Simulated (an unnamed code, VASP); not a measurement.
## Na6S in VASP and in the unnamed code

```
CELL_PARAMETERS angstrom
-4.19872 4.19872 4.19872
4.19872 -4.19872 4.19872
4.19872 4.19872 -4.19872
ATOMIC_POSITIONS crystal
Na 0.68508 0.68508 0.00000
Na 0.31492 0.31492 0.00000
Na 0.00000 0.31492 0.31492
Na 0.00000 0.68508 0.68508
Na 0.68508 0.00000 0.68508
Na 0.31492 0.00000 0.31492
S 0.00000 0.00000 0.00000
```

Change from the starting cell: species swapped into the MoF6 type (Im-3m, No. 229).

Alike in both runs: functional PBE; k mesh 4 × 4 × 4; occupations gaussian, width 0.1 eV; no spin polarisation.

The unnamed code relaxed the structure, and its values are those at the end. VASP's run is a single point on that final structure, the one shown.

|  | VASP | unnamed code |
| --- | --- | --- |
| version | VASP 6.6.1 | unnamed code |
| potentials or method | VASP PAW PBE potentials, release 64 (Na_pv, S) | scalar-relativistic, plane waves, PAW |
| plane-wave cutoff (eV) | 520 | 420 |
| valence electrons in the cell | 48 | 60 |

|  | VASP | unnamed code | unnamed code less VASP |
| --- | --- | --- | --- |
| gap on the k mesh at the Fermi level (eV) | none | none | - |
| pressure (GPa) | 0.2 | 0.2 | 0.00 |
| rms of the force components (eV/Å) | 0.004 | 0.001 | -0.0029 |

A gap of «none» marks a metal or a gap that the smearing closes. VASP's potentials hold 48 valence electrons a cell and the unnamed code's 60, so a difference there can come from the potentials and not from the codes.

Cost of the runs:

- unnamed code: 31 s of wall time on 1 thread of an Arm Neoverse V1, started by `dft run input.yaml --threads 1 --pin off --max-ram 2048MiB --backend cpu --events-out ev --progress --plain --runs-dir out`.

Each time is that of a single run on a host shared with other jobs, which can slow it. The unnamed code's time covers its whole relaxation, of 9 steps. The unnamed code was a development build.
